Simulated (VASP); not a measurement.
# ScIn2Sb3 (P6mm) in VASP: single point with PBE

Aim: the single point of ScIn2Sb3 with PBE.

All numbers are computed with VASP 6.6.1; they aren't measurements. Logs are shortened: lines on timing, memory, paths and dates and some standing lists are left out, and cuts for length are marked.

### Step 1. The cell of the first run

It takes space group P6mm (No. 183, hexagonal). The conventional cell has a = 5.542 Å, b = 5.542 Å, c = 6.101 Å, α = 90.00°, β = 90.00°, γ = 120.00°. Within 4.2 Å of Sc (site symmetry 6mm) lie 8 Sb at 3.04 to 3.23 Å and 6 In at 4.11 Å. In (site symmetry 3m) has 5 Sb at 2.99 to 3.23 Å and 3 In at 3.20 Å within 3.9 Å. Sb (site symmetry 3m) has 2 In at 2.99 to 3.11 Å and 3 Sb at 3.20 Å and 3 Sc at 3.23 Å within 3.9 Å. Sb (site symmetry 6mm) has 2 Sc at 3.04 to 3.06 Å and 6 In at 3.23 Å and 6 Sb at 4.16 Å within 4.2 Å.

The cell was generated, and may not be a known phase.

### Step 2. Single point, PBE

INCAR

```
SYSTEM = ScIn2Sb3
  PREC = Accurate
  ENCUT = 500
  EDIFF = 1E-6
  ISMEAR = 0
  SIGMA = 0.2
  LREAL = .False.
  LASPH = .True.
  NELM = 120
  ALGO = Normal
  ISIF = 2
  LWAVE = .False.
  LCHARG = .False.
  GGA = PE
  NBANDS = 35
  GGA_COMPAT = .False.
```

KPOINTS

```
regular mesh
0
Gamma
  4 4 3
  0 0 0
```

POSCAR

```
ScIn2Sb3
1.0
    5.5417090486     -0.0000000029      0.0000000000
   -2.7708545217      4.7992608179      0.0000000000
    0.0000000000      0.0000000000      6.1008485367
Sc In Sb
1 2 3
Direct
    0.0000000000      0.0000000000      0.9549018855
    0.3333333333      0.6666666667      0.5328709122
    0.6666666667      0.3333333333      0.5328709122
    0.3333333333      0.6666666667      0.0224437017
    0.6666666667      0.3333333333      0.0224437017
    0.0000000000      0.0000000000      0.4569989567
```

Potentials or basis: VASP PAW PBE potentials, release 64 (Sc_sv, In_d, Sb).

Started as:

```
> cat potpaw_PBE.64/Sc_sv/POTCAR potpaw_PBE.64/In_d/POTCAR potpaw_PBE.64/Sb/POTCAR > POTCAR
> mpirun -np 1 vasp_std > vasp.out
```

OUTCAR:

```text
SYSTEM = ScIn2Sb3
   PREC = Accurate
   ENCUT = 500
   EDIFF = 1E-6
   ISMEAR = 0
   LREAL = .False.
   LASPH = .True.
   NELM = 120
   ISIF = 2
   GGA = PE

 ion  position               nearest neighbor table
   1  0.000  0.000  0.955-   6 3.04   6 3.06   5 3.23   4 3.23   4 3.23   5 3.23   5 3.23   4 3.23

   2  0.333  0.667  0.533-   4 2.99   4 3.11   3 3.20   3 3.20   3 3.20   6 3.23   6 3.23   6 3.23

   3  0.667  0.333  0.533-   5 2.99   5 3.11   2 3.20   2 3.20   2 3.20   6 3.23   6 3.23   6 3.23

   4  0.333  0.667  0.022-   2 2.99   2 3.11   5 3.20   5 3.20   5 3.20   1 3.23   1 3.23   1 3.23

   5  0.667  0.333  0.022-   3 2.99   3 3.11   4 3.20   4 3.20   4 3.20   1 3.23   1 3.23   1 3.23

   6  0.000  0.000  0.457-   1 3.04   1 3.06   3 3.23   2 3.23   2 3.23   3 3.23   3 3.23   2 3.23

  LATTYP: Found a hexagonal cell.
 ALAT       =     5.5417090486
 C/A-ratio  =     1.1008965796

  Lattice vectors:

 A1 = (   5.5417090486,  -0.0000000029,   0.0000000000)
 A2 = (  -2.7708545217,   4.7992608179,   0.0000000000)
 A3 = (   0.0000000000,   0.0000000000,   6.1008485367)

Analysis of symmetry for initial positions (statically):
=====================================================================
 Subroutine PRICEL returns:
 Original cell was already a primitive cell.

 Routine SETGRP: Setting up the symmetry group for a
 hexagonal supercell.

 Subroutine GETGRP returns: Found 12 space group operations
 (whereof 12 operations were pure point group operations)
 out of a pool of 24 trial point group operations.

The static configuration has the point symmetry C_6v.

Analysis of symmetry for dynamics (positions and initial velocities):
=====================================================================
 Subroutine PRICEL returns:
 Original cell was already a primitive cell.

 Routine SETGRP: Setting up the symmetry group for a
 hexagonal supercell.

 Subroutine GETGRP returns: Found 12 space group operations
 (whereof 12 operations were pure point group operations)
 out of a pool of 24 trial point group operations.

The dynamic configuration has the point symmetry C_6v.

 Subroutine INISYM returns: Found 12 space group operations
 (whereof 12 operations are pure point group operations),
 and found     1 'primitive' translations

----------------------------------------------------------------------------------------

                                     Primitive cell

  volume of cell :     162.2588

  direct lattice vectors                    reciprocal lattice vectors
     5.541709049 -0.000000003  0.000000000     0.180449748  0.104182710  0.000000000
    -2.770854522  4.799260818  0.000000000     0.000000000  0.208365421  0.000000000
     0.000000000  0.000000000  6.100848537     0.000000000  0.000000000  0.163911625

  length of vectors
     5.541709049  5.541709049  6.100848537     0.208365421  0.208365421  0.163911625

  position of ions in fractional coordinates (direct lattice)
     0.000000000  0.000000000  0.954901885
     0.333333333  0.666666667  0.532870912
     0.666666667  0.333333333  0.532870912
     0.333333333  0.666666667  0.022443702
     0.666666667  0.333333333  0.022443702
     0.000000000  0.000000000  0.456998957

  ion indices of the primitive-cell ions
   primitive index   ion index
                 1           1
                 2           2
                 3           3
                 4           4
                 5           5
                 6           6

----------------------------------------------------------------------------------------

 KPOINTS: regular mesh

Automatic generation of k-mesh.
 Grid dimensions read from file:
 generate k-points for:    4    4    3

 Generating k-lattice:

  Cartesian coordinates                     Fractional coordinates (reciprocal lattice)
     0.045112437  0.026045678  0.000000000     0.250000000 -0.000000000  0.000000000
     0.000000000  0.052091355  0.000000000     0.000000000  0.250000000  0.000000000
     0.000000000  0.000000000  0.054637208     0.000000000  0.000000000  0.333333333

  Length of vectors
     0.052091355  0.052091355  0.054637208

  Shift w.r.t. Gamma in fractional coordinates (k-lattice)
     0.000000000  0.000000000  0.000000000

 Subroutine IBZKPT returns following result:
 ===========================================

 Found      8 irreducible k-points:

 Following reciprocal coordinates:
            Coordinates               Weight
  0.000000  0.000000  0.000000      1.000000
  0.250000 -0.000000  0.000000      6.000000
  0.500000 -0.000000  0.000000      3.000000
  0.250000  0.250000  0.000000      6.000000
  0.000000  0.000000  0.333333      2.000000
  0.250000 -0.000000  0.333333     12.000000
  0.500000 -0.000000  0.333333      6.000000
  0.250000  0.250000  0.333333     12.000000
   k-points           NKPTS =      8   k-points in BZ     NKDIM =      8   number of bands    NBANDS=     35
   number of dos      NEDOS =    301   number of ions     NIONS =      6
   total plane-waves  NPLWV =  76800
   dimension x,y,z NGX =    40 NGY =   40 NGZ =   48
   dimension x,y,z NGXF=    80 NGYF=   80 NGZF=   96
   ions per type =               1   2   3
   NGX,Y,Z   is equivalent  to a cutoff of  12.00, 12.00, 13.08 a.u.
   NGXF,Y,Z  is equivalent  to a cutoff of  24.00, 24.00, 26.16 a.u.
 SYSTEM =  ScIn2Sb3
   PREC   = accura    normal or accurate (medium, high low for compatibility)
   ISTART =      0    job   : 0-new  1-cont  2-samecut
   ICHARG =      2    charge: 1-file 2-atom 10-const
   ISPIN  =      1    spin polarized calculation?
   LNONCOLLINEAR =      F non collinear calculations
   LSORBIT =      F    spin-orbit coupling
   LASPH  =      T    aspherical Exc in radial PAW
   ENCUT  =  500.0 eV  36.75 Ry    6.06 a.u.  10.10 10.10 11.12*2*pi/ulx,y,z
   NELM   =    120;   NELMIN=  2; NELMDL= -5     # of ELM steps
   EDIFF  = 0.1E-05   stopping-criterion for ELM
   LREAL  =      F    real-space projection
   EDIFFG = 0.1E-04   stopping-criterion for IOM
   NSW    =      0    number of steps for IOM
   IBRION =     -1    ionic relax: 0-MD 1-quasi-New 2-CG
   NFREE  =      0    steps in history (QN), initial steepest desc. (CG)
   ISIF   =      2    stress and relaxation
   ISYM   =      2    0-nonsym 1-usesym 2-fastsym
   POTIM  = 0.5000    time-step for ionic-motion
   TEBEG  =    0.0;   TEEND  =   0.0 temperature during run
   PSTRESS=    0.0 pullay stress
   NELECT =      52.0000    total number of electrons
   NUPDOWN=      -1.0000    fix difference up-down
   EMIN   =  10.00;   EMAX   =-10.00  energy-range for DOS
   EFERMI =   0.00;   METHOD = LEGACY
   ISMEAR =     0;   SIGMA  =   0.20  broadening in eV -4-tet -1-fermi 0-gaus
   EFERMI_NEDOS =   21; number of points for ismear=-14 and -15
   IALGO  =     38    algorithm
   IMIX   =      4    mixing-type and parameters
     AMIX     =   0.40;   BMIX     =  1.00
     AMIX_MAG =   1.60;   BMIX_MAG =  1.00
  volume/ion in A,a.u.               =      27.04       182.50
  Fermi-wavevector in a.u.,A,eV,Ry     =   1.120314  2.117087 17.076725  1.255104
  Thomas-Fermi vector in A             =   2.256960
   LORBIT       =      0    0 simple, 1 ext, 2 COOP (PROOUT), +10 PAW based schemes
   GGA     = PE    functional components
   LHFCALC =     F    Hartree Fock is set to
   AEXX    =    0.0000 exact exchange contribution
   IVDW    =     0    specifies the selected vdW correction
   LEPSILON=     F    determine dielectric tensor
   LRPA    =     F    only Hartree local field effects (RPA)
 non-spin polarized calculation
 Gauss-broadening in eV      SIGMA  =   0.20
  energy-cutoff  :      500.00
  volume of cell :      162.26
 maximum number of plane-waves:      4132
   NGX = 21   NGY = 21   NGZ = 23

 number of electron      52.0000008 magnetization

 Free energy of the ion-electron system (eV)
  ---------------------------------------------------
  ext. energy  EPLUGINS =         0.00000000
  ---------------------------------------------------
  free energy    TOTEN  =       -24.75877517 eV

  energy without entropy =      -24.65448257  energy(sigma->0) =      -24.70662887

 E-fermi :   6.8962     XC(G=0):  -9.9864

 val. band max:        6.8109892824   @ k =   0.2500  -0.0000   0.3333
 cond. band min:       6.9724520772   @ k =   0.2500  -0.0000   0.0000
 fundamental gap:      0.1614627948
 Fermi energy:         6.8961502280

 k-point     1 :       0.0000    0.0000    0.0000
  band No.  band energies     occupation
      1     -43.1428      2.00000
      2     -21.7955      2.00000
      3     -21.7391      2.00000
      4     -21.7391      2.00000
      5      -7.7432      2.00000
      6      -7.6516      2.00000
[... 27 lines left out ...]
     34       9.6062      0.00000
     35       9.6062      0.00000

 k-point     2 :       0.2500   -0.0000    0.0000
  band No.  band energies     occupation
      1     -43.1428      2.00000
      2     -21.7955      2.00000
      3     -21.7400      2.00000
      4     -21.7393      2.00000
      5      -7.7354      2.00000
      6      -7.7072      2.00000
[... 27 lines left out ...]
     34      10.0624      0.00000
     35      10.2942      0.00000

 k-point     3 :       0.5000   -0.0000    0.0000
  band No.  band energies     occupation
      1     -43.1428      2.00000
      2     -21.7954      2.00000
      3     -21.7409      2.00000
      4     -21.7396      2.00000
      5      -7.7607      2.00000
      6      -7.7397      2.00000
[... 27 lines left out ...]
     34      10.3435      0.00000
     35      10.9895      0.00000

 k-point     4 :       0.2500    0.2500    0.0000
  band No.  band energies     occupation
      1     -43.1428      2.00000
      2     -21.7954      2.00000
      3     -21.7405      2.00000
      4     -21.7399      2.00000
      5      -7.7860      2.00000
      6      -7.7061      2.00000
[... 27 lines left out ...]
     34      10.5354      0.00000
     35      10.8478      0.00000

 k-point     5 :       0.0000    0.0000    0.3333
  band No.  band energies     occupation
      1     -43.1429      2.00000
      2     -21.7952      2.00000
      3     -21.7391      2.00000
      4     -21.7391      2.00000
      5      -7.7308      2.00000
      6      -7.6516      2.00000
[... 27 lines left out ...]
     34       9.6684      0.00000
     35       9.6686      0.00000

 k-point     6 :       0.2500   -0.0000    0.3333
  band No.  band energies     occupation
      1     -43.1429      2.00000
      2     -21.7952      2.00000
      3     -21.7399      2.00000
      4     -21.7393      2.00000
      5      -7.7286      2.00000
      6      -7.7072      2.00000
[... 27 lines left out ...]
     34      10.0719      0.00000
     35      10.2246      0.00000

 k-point     7 :       0.5000   -0.0000    0.3333
  band No.  band energies     occupation
      1     -43.1428      2.00000
      2     -21.7951      2.00000
      3     -21.7408      2.00000
      4     -21.7395      2.00000
      5      -7.7596      2.00000
      6      -7.7397      2.00000
[... 27 lines left out ...]
     34      10.4263      0.00000
     35      11.0282      0.00000

 k-point     8 :       0.2500    0.2500    0.3333
  band No.  band energies     occupation
      1     -43.1428      2.00000
      2     -21.7951      2.00000
      3     -21.7405      2.00000
      4     -21.7399      2.00000
      5      -7.7857      2.00000
      6      -7.7042      2.00000
[... 27 lines left out ...]
     34      10.5749      0.00000
     35      10.8191      0.00000

------------------------ aborting loop because EDIFF is reached ----------------------------------------

  FORCE on cell =-STRESS in cart. coord.  units (eV):
  Direction    XX          YY          ZZ          XY          YZ          ZX
  --------------------------------------------------------------------------------------
  -------------------------------------------------------------------------------------
  Total        0.0797315      0.0797315     -0.4188518      0.0000000     -0.0000000      0.0000000
  in kB        0.7872852      0.7872852     -4.1358294      0.0000000     -0.0000000      0.0000000
  external PRESSURE =      -0.8537530 kB  Pullay stress =       0.0000000 kB

 VOLUME and BASIS-vectors are now :
 -----------------------------------------------------------------------------
  energy-cutoff  :      500.00
  volume of cell :      162.26
      direct lattice vectors                 reciprocal lattice vectors
     5.541709049 -0.000000003  0.000000000     0.180449748  0.104182710  0.000000000
    -2.770854522  4.799260818  0.000000000     0.000000000  0.208365421  0.000000000
     0.000000000  0.000000000  6.100848537     0.000000000  0.000000000  0.163911625

 POSITION                                       TOTAL-FORCE (eV/Angst)
 -----------------------------------------------------------------------------------
      0.00000      0.00000      5.82571        -0.000000      0.000000      0.051395
      0.00000      3.19951      3.25096         0.000000     -0.000000     -0.028239
      2.77085      1.59975      3.25096        -0.000000      0.000000     -0.028239
      0.00000      3.19951      0.13693        -0.000000     -0.000000     -0.029788
      2.77085      1.59975      0.13693        -0.000000      0.000000     -0.029788
      0.00000      0.00000      2.78808        -0.000000     -0.000000      0.064657
 -----------------------------------------------------------------------------------
    total drift:                               -0.000000     -0.000000      0.000474

  FREE ENERGIE OF THE ION-ELECTRON SYSTEM (eV)
  ---------------------------------------------------
  free  energy   TOTEN  =       -24.7587751725 eV

  energy  without entropy=      -24.6544825746  energy(sigma->0) =      -24.70662887
```

Run time: 58 s. Hardware: 1 thread of Intel Xeon (Emerald Rapids), shared host; peak memory 0.27 GiB.

Results:

| Property | Result |
| --- | --- |
| Free energy | -24.7588 eV |
| Pressure | -0.1 GPa |
| Largest force | 0.065 eV/Å |
| Band gap on the k mesh | zero (bands 26 and 27 overlap by 0.75 eV) |

Forces in eV/Å, atoms in the order of the input:
```
Sc   0.000  0.000  0.051
In   0.000  0.000 -0.028
In   0.000  0.000 -0.028
Sb   0.000  0.000 -0.030
Sb   0.000  0.000 -0.030
Sb   0.000  0.000  0.065
```

Stress tensor (GPa, compression positive):
```
 0.08  0.00  0.00
 0.00  0.08  0.00
 0.00  0.00 -0.41
```

Levels at points of the mesh, in eV from the Fermi level:
```csv
k point,band 24,band 25,band 26,band 27,band 28,band 29
"(0.00, 0.00, 0.00)",-1.01,-0.85,-0.23,0.29,0.29,0.39
"(0.50, 0.00, 0.00)",-2.00,-1.07,0.10,0.83,0.95,1.76
```

Caveat: spin-orbit coupling is left out, which moves the levels of the heavy elements.

The gap in the log of VASP goes by the Fermi energy; the results here count the filled bands.